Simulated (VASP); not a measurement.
# ScAl3As4 (P4/mmm) in VASP: single point with PBE

Aim: the single point of ScAl3As4 with PBE.

Program: VASP 6.6.1. These are calculated values, not measurements. Logs are shortened: lines on timing, memory, paths and dates and some standing lists are left out, and cuts for length are marked.

### Step 1. The cell of the first run

The structure is tetragonal, space group P4/mmm (No. 123). The conventional cell has a = 3.782 Å, b = 3.782 Å, c = 10.685 Å, α = 90.00°, β = 90.00°, γ = 90.00°. Sc (site symmetry 4/mmm) has 6 As at 2.67 to 2.77 Å within 3.5 Å. Al (site symmetry 4mm) has 6 As at 2.67 to 2.68 Å within 3.5 Å. Al (site symmetry 4/mmm) has 6 As at 2.57 to 2.67 Å within 3.4 Å. Within 3.4 Å of As (site symmetry 4mm) lie 5 Al at 2.57 to 2.68 Å and 1 Sc at 2.77 Å. As (site symmetry 4/mmm) has 4 Sc at 2.67 Å and 2 Al at 2.67 Å within 3.5 Å. Within 3.5 Å of As (site symmetry 4/mmm) lie 6 Al at 2.67 Å.

The cell was generated, and may not be a known phase.

### Step 2. Single point, PBE

INCAR

```
PREC = Accurate ; ENCUT = 500
EDIFF = 1E-6 ; ISMEAR = 0
SIGMA = 0.2 ; LREAL = False
LASPH = True ; NELM = 120
ALGO = Normal ; ISIF = 2
LWAVE = False ; LCHARG = False
GGA = PE ; NBANDS = 30
GGA_COMPAT = False
```

KPOINTS

```
Automatic mesh
0
Gamma
  5 5 2
```

POSCAR

```
ScAl3As4
1.0
    3.7816386119      0.0000000000      0.0000000000
    0.0000000000      3.7816386119      0.0000000000
    0.0000000000      0.0000000000     10.6845579503
Sc Al As
1 3 4
Direct
    0.0000000000      0.0000000000      0.0000000000
    0.5000000000      0.5000000000      0.7496706027
    0.0000000000      0.0000000000      0.5000000000
    0.5000000000      0.5000000000      0.2503293973
    0.0000000000      0.0000000000      0.2596424450
    0.5000000000      0.5000000000      0.0000000000
    0.0000000000      0.0000000000      0.7403575550
    0.5000000000      0.5000000000      0.5000000000
```

Potentials or basis: VASP PAW PBE potentials, release 64 (Sc_sv, Al, As).

The run is started by

```sh
cat potpaw_PBE.64/Sc_sv/POTCAR potpaw_PBE.64/Al/POTCAR potpaw_PBE.64/As/POTCAR > POTCAR
mpirun -np 1 vasp_std > vasp.out
```

OUTCAR:

```text
PREC = Accurate
   ENCUT = 500
   EDIFF = 1E-6
   ISMEAR = 0
   LREAL = False
   LASPH = True
   NELM = 120
   ISIF = 2
   GGA = PE

 ion  position               nearest neighbor table
   1  0.000  0.000  0.000-   6 2.67   6 2.67   6 2.67   6 2.67   7 2.77   5 2.77
   2  0.500  0.500  0.750-   8 2.67   6 2.67   7 2.68   7 2.68   7 2.68   7 2.68
   3  0.000  0.000  0.500-   5 2.57   7 2.57   8 2.67   8 2.67   8 2.67   8 2.67
   4  0.500  0.500  0.250-   8 2.67   6 2.67   5 2.68   5 2.68   5 2.68   5 2.68
   5  0.000  0.000  0.260-   3 2.57   4 2.68   4 2.68   4 2.68   4 2.68   1 2.77
   6  0.500  0.500  0.000-   1 2.67   1 2.67   1 2.67   1 2.67   4 2.67   2 2.67
   7  0.000  0.000  0.740-   3 2.57   2 2.68   2 2.68   2 2.68   2 2.68   1 2.77
   8  0.500  0.500  0.500-   2 2.67   4 2.67   3 2.67   3 2.67   3 2.67   3 2.67

  LATTYP: Found a simple tetragonal cell.
 ALAT       =     3.7816386119
 C/A-ratio  =     2.8253778446

  Lattice vectors:

 A1 = (   3.7816386119,   0.0000000000,   0.0000000000)
 A2 = (   0.0000000000,   3.7816386119,   0.0000000000)
 A3 = (   0.0000000000,   0.0000000000,  10.6845579503)

Analysis of symmetry for initial positions (statically):
=====================================================================
 Subroutine PRICEL returns:
 Original cell was already a primitive cell.

 Routine SETGRP: Setting up the symmetry group for a
 simple tetragonal supercell.

 Subroutine GETGRP returns: Found 16 space group operations
 (whereof 16 operations were pure point group operations)
 out of a pool of 16 trial point group operations.

The static configuration has the point symmetry D_4h.

Analysis of symmetry for dynamics (positions and initial velocities):
=====================================================================
 Subroutine PRICEL returns:
 Original cell was already a primitive cell.

 Routine SETGRP: Setting up the symmetry group for a
 simple tetragonal supercell.

 Subroutine GETGRP returns: Found 16 space group operations
 (whereof 16 operations were pure point group operations)
 out of a pool of 16 trial point group operations.

The dynamic configuration has the point symmetry D_4h.

 Subroutine INISYM returns: Found 16 space group operations
 (whereof 16 operations are pure point group operations),
 and found     1 'primitive' translations

----------------------------------------------------------------------------------------

                                     Primitive cell

  volume of cell :     152.7976

  direct lattice vectors                    reciprocal lattice vectors
     3.781638612  0.000000000  0.000000000     0.264435633  0.000000000  0.000000000
     0.000000000  3.781638612  0.000000000     0.000000000  0.264435633  0.000000000
     0.000000000  0.000000000 10.684557950     0.000000000  0.000000000  0.093593016

  length of vectors
     3.781638612  3.781638612 10.684557950     0.264435633  0.264435633  0.093593016

  position of ions in fractional coordinates (direct lattice)
     0.000000000  0.000000000  0.000000000
     0.500000000  0.500000000  0.749670603
     0.000000000  0.000000000  0.500000000
     0.500000000  0.500000000  0.250329397
     0.000000000  0.000000000  0.259642445
     0.500000000  0.500000000  0.000000000
     0.000000000  0.000000000  0.740357555
     0.500000000  0.500000000  0.500000000

  ion indices of the primitive-cell ions
   primitive index   ion index
                 1           1
                 2           2
                 3           3
                 4           4
                 5           5
                 6           6
                 7           7
                 8           8

----------------------------------------------------------------------------------------

 KPOINTS: Automatic mesh

Automatic generation of k-mesh.
 Grid dimensions read from file:
 generate k-points for:    5    5    2

 Generating k-lattice:

  Cartesian coordinates                     Fractional coordinates (reciprocal lattice)
     0.052887127  0.000000000  0.000000000     0.200000000  0.000000000  0.000000000
     0.000000000  0.052887127  0.000000000     0.000000000  0.200000000  0.000000000
     0.000000000  0.000000000  0.046796508     0.000000000  0.000000000  0.500000000

  Length of vectors
     0.052887127  0.052887127  0.046796508

  Shift w.r.t. Gamma in fractional coordinates (k-lattice)
     0.000000000  0.000000000  0.000000000

 Subroutine IBZKPT returns following result:
 ===========================================

 Found     12 irreducible k-points:

 Following reciprocal coordinates:
            Coordinates               Weight
  0.000000  0.000000  0.000000      1.000000
  0.200000  0.000000  0.000000      4.000000
  0.400000  0.000000  0.000000      4.000000
  0.200000  0.200000  0.000000      4.000000
  0.400000  0.200000  0.000000      8.000000
  0.400000  0.400000  0.000000      4.000000
  0.000000  0.000000  0.500000      1.000000
  0.200000  0.000000  0.500000      4.000000
  0.400000  0.000000  0.500000      4.000000
  0.200000  0.200000  0.500000      4.000000
  0.400000  0.200000  0.500000      8.000000
  0.400000  0.400000  0.500000      4.000000
   k-points           NKPTS =     12   k-points in BZ     NKDIM =     12   number of bands    NBANDS=     30
   number of dos      NEDOS =    301   number of ions     NIONS =      8
   total plane-waves  NPLWV =  62720
   dimension x,y,z NGX =    28 NGY =   28 NGZ =   80
   dimension x,y,z NGXF=    56 NGYF=   56 NGZF=  160
   ions per type =               1   3   4
   NGX,Y,Z   is equivalent  to a cutoff of  12.31, 12.31, 12.45 a.u.
   NGXF,Y,Z  is equivalent  to a cutoff of  24.62, 24.62, 24.90 a.u.
 SYSTEM =  unknown system
   PREC   = accura    normal or accurate (medium, high low for compatibility)
   ISTART =      0    job   : 0-new  1-cont  2-samecut
   ICHARG =      2    charge: 1-file 2-atom 10-const
   ISPIN  =      1    spin polarized calculation?
   LNONCOLLINEAR =      F non collinear calculations
   LSORBIT =      F    spin-orbit coupling
   LASPH  =      T    aspherical Exc in radial PAW
   ENCUT  =  500.0 eV  36.75 Ry    6.06 a.u.   6.89  6.89 19.48*2*pi/ulx,y,z
   NELM   =    120;   NELMIN=  2; NELMDL= -5     # of ELM steps
   EDIFF  = 0.1E-05   stopping-criterion for ELM
   LREAL  =      F    real-space projection
   EDIFFG = 0.1E-04   stopping-criterion for IOM
   NSW    =      0    number of steps for IOM
   IBRION =     -1    ionic relax: 0-MD 1-quasi-New 2-CG
   NFREE  =      0    steps in history (QN), initial steepest desc. (CG)
   ISIF   =      2    stress and relaxation
   ISYM   =      2    0-nonsym 1-usesym 2-fastsym
   POTIM  = 0.5000    time-step for ionic-motion
   TEBEG  =    0.0;   TEEND  =   0.0 temperature during run
   PSTRESS=    0.0 pullay stress
   NELECT =      40.0000    total number of electrons
   NUPDOWN=      -1.0000    fix difference up-down
   EMIN   =  10.00;   EMAX   =-10.00  energy-range for DOS
   EFERMI =   0.00;   METHOD = LEGACY
   ISMEAR =     0;   SIGMA  =   0.20  broadening in eV -4-tet -1-fermi 0-gaus
   EFERMI_NEDOS =   21; number of points for ismear=-14 and -15
   IALGO  =     38    algorithm
   IMIX   =      4    mixing-type and parameters
     AMIX     =   0.40;   BMIX     =  1.00
     AMIX_MAG =   1.60;   BMIX_MAG =  1.00
  volume/ion in A,a.u.               =      19.10       128.89
  Fermi-wavevector in a.u.,A,eV,Ry     =   1.047263  1.979041 14.922337  1.096761
  Thomas-Fermi vector in A             =   2.182136
   LORBIT       =      0    0 simple, 1 ext, 2 COOP (PROOUT), +10 PAW based schemes
   GGA     = PE    functional components
   LHFCALC =     F    Hartree Fock is set to
   AEXX    =    0.0000 exact exchange contribution
   IVDW    =     0    specifies the selected vdW correction
   LEPSILON=     F    determine dielectric tensor
   LRPA    =     F    only Hartree local field effects (RPA)
 non-spin polarized calculation
 Gauss-broadening in eV      SIGMA  =   0.20
  energy-cutoff  :      500.00
  volume of cell :      152.80
 maximum number of plane-waves:      3898
 NGX is ok and might be reduce to    28

 number of electron      40.0000007 magnetization

 Free energy of the ion-electron system (eV)
  ---------------------------------------------------
  ext. energy  EPLUGINS =         0.00000000
  ---------------------------------------------------
  free energy    TOTEN  =       -39.80925131 eV

  energy without entropy =      -39.74375548  energy(sigma->0) =      -39.77650340

 E-fermi :   5.9130     XC(G=0): -10.2133

 val. band max:        5.8959105797   @ k =   0.0000   0.0000   0.0000
 cond. band min:       5.9304402292   @ k =   0.4000   0.0000   0.0000
 fundamental gap:      0.0345296495
 Fermi energy:         5.9129742434

 k-point     1 :       0.0000    0.0000    0.0000
  band No.  band energies     occupation
      1     -43.7123      2.00000
      2     -22.4340      2.00000
      3     -22.3148      2.00000
      4     -22.3148      2.00000
      5      -6.9282      2.00000
      6      -5.9393      2.00000
[... 22 lines left out ...]
     29       9.2041      0.00000
     30       9.5307      0.00000

 k-point     2 :       0.2000    0.0000    0.0000
  band No.  band energies     occupation
      1     -43.7111      2.00000
      2     -22.4321      2.00000
      3     -22.3380      2.00000
      4     -22.3108      2.00000
      5      -6.5825      2.00000
      6      -5.6447      2.00000
[... 22 lines left out ...]
     29      10.5720      0.00000
     30      10.8141      0.00000

 k-point     3 :       0.4000    0.0000    0.0000
  band No.  band energies     occupation
      1     -43.7092      2.00000
      2     -22.4289      2.00000
      3     -22.3752      2.00000
      4     -22.3043      2.00000
      5      -5.6347      2.00000
      6      -4.9863      2.00000
[... 286 lines left out ...]
     29      10.4830      0.00000
     30      10.9711      0.00000

 k-point    12 :       0.4000    0.4000    0.5000
  band No.  band energies     occupation
      1     -43.7058      2.00000
      2     -22.4246      2.00000
      3     -22.3624      2.00000
      4     -22.3617      2.00000
      5      -4.6210      2.00000
      6      -4.5576      2.00000
[... 22 lines left out ...]
     29      10.0382      0.00000
     30      10.0511      0.00000

------------------------ aborting loop because EDIFF is reached ----------------------------------------

  FORCE on cell =-STRESS in cart. coord.  units (eV):
  Direction    XX          YY          ZZ          XY          YZ          ZX
  --------------------------------------------------------------------------------------
  -------------------------------------------------------------------------------------
  Total        0.8827743      0.8827743      0.5723834      0.0000000      0.0000000      0.0000000
  in kB        9.2564334      9.2564334      6.0017927      0.0000000      0.0000000      0.0000000
  external PRESSURE =       8.1715531 kB  Pullay stress =       0.0000000 kB

 VOLUME and BASIS-vectors are now :
 -----------------------------------------------------------------------------
  energy-cutoff  :      500.00
  volume of cell :      152.80
      direct lattice vectors                 reciprocal lattice vectors
     3.781638612  0.000000000  0.000000000     0.264435633  0.000000000  0.000000000
     0.000000000  3.781638612  0.000000000     0.000000000  0.264435633  0.000000000
     0.000000000  0.000000000 10.684557950     0.000000000  0.000000000  0.093593016

 POSITION                                       TOTAL-FORCE (eV/Angst)
 -----------------------------------------------------------------------------------
      0.00000      0.00000      0.00000         0.000000      0.000000      0.000000
      1.89082      1.89082      8.00990        -0.000000      0.000000     -0.019128
      0.00000      0.00000      5.34228         0.000000      0.000000      0.000000
      1.89082      1.89082      2.67466         0.000000     -0.000000      0.019128
      0.00000      0.00000      2.77416         0.000000      0.000000      0.033114
      1.89082      1.89082      0.00000         0.000000      0.000000      0.000000
      0.00000      0.00000      7.91039        -0.000000      0.000000     -0.033114
      1.89082      1.89082      5.34228         0.000000      0.000000      0.000000
 -----------------------------------------------------------------------------------
    total drift:                               -0.000000      0.000000     -0.000000

  FREE ENERGIE OF THE ION-ELECTRON SYSTEM (eV)
  ---------------------------------------------------
  free  energy   TOTEN  =       -39.8092513128 eV

  energy  without entropy=      -39.7437554817  energy(sigma->0) =      -39.77650340
```

Run time: 56 s. Hardware: 1 thread of AMD EPYC (Zen 3), shared host; peak memory 0.22 GiB.

What came out:

* Free energy: -39.8093 eV
* Pressure: 0.8 GPa
* Largest force: 0.033 eV/Å
* Band gap on the k mesh: zero (bands 20 and 21 overlap by 1.01 eV)

Forces on the atoms (eV/Å):
```
Sc   0.000  0.000  0.000
Al   0.000  0.000 -0.019
Al   0.000  0.000  0.000
Al   0.000  0.000  0.019
As   0.000  0.000  0.033
As   0.000  0.000  0.000
As   0.000  0.000 -0.033
As   0.000  0.000  0.000
```

Levels at points of the mesh, in eV from the Fermi level:
| k point | band 16 | band 17 | band 18 | band 19 | band 20 | band 21 | band 22 | band 23 | band 24 | band 25 |
| --- | --- | --- | --- | --- | --- | --- | --- | --- | --- | --- |
| (0.00, 0.00, 0.00) | -1.22 | -0.81 | -0.81 | -0.19 | -0.02 | 0.53 | 0.53 | 1.04 | 1.65 | 2.05 |
| (0.00, 0.00, 0.50) | -1.68 | -0.71 | -0.48 | -0.48 | -0.18 | 0.16 | 0.16 | 0.80 | 1.65 | 2.23 |

The gap in the log of VASP goes by the Fermi energy; the results here count the filled bands.